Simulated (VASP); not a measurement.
A run of VASP 6.6.1 is set up as follows.

Contents of INCAR:

```
PREC = Accurate
ENCUT = 520
EDIFF = 1E-6
ISMEAR = 0
SIGMA = 0.01
LREAL = False
LASPH = True
NELM = 100
ALGO = Normal
ISIF = 2
LWAVE = False
LCHARG = True
GGA = PE
LELF = True
LVHAR = True
NBANDS = 16
```

The input KPOINTS:

```
Automatic mesh
0
Gamma
  4 4 4
```

File POSCAR:

```
GaAs
1.0
   -0.0424962764      2.8330850953      2.8330850953
    2.8330850953     -0.0424962764      2.8330850953
    2.7905888188      2.7905888188      0.0000000000
Ga As
1 1
Direct
   -0.0019506733     -0.0019506733      0.0019506733
    0.2519506733      0.2519506733      0.2480493267
```

Potentials or basis: VASP PAW PBE potentials, release 64 (Ga_d, As).

Run with:

```sh
$ cat potpaw_PBE.64/Ga_d/POTCAR potpaw_PBE.64/As/POTCAR > POTCAR
$ mpirun -np 1 vasp_std > vasp.out
```

(1) Estimate the band gap on the k mesh.

(2) Estimate the pressure.

Answers

(1) 0.33 eV, direct.

(2) 3.3 GPa.

Caveat: the k points lie up to 0.49 Å⁻¹ apart; the cell differs from its parent crystal (shear xy strain -3.0%).

Timing: the PBE single point behind this (2 atoms in its input) took 11 s of wall time on one MPI rank of Intel Xeon 6975P-C (Granite Rapids). The host was shared with other jobs.
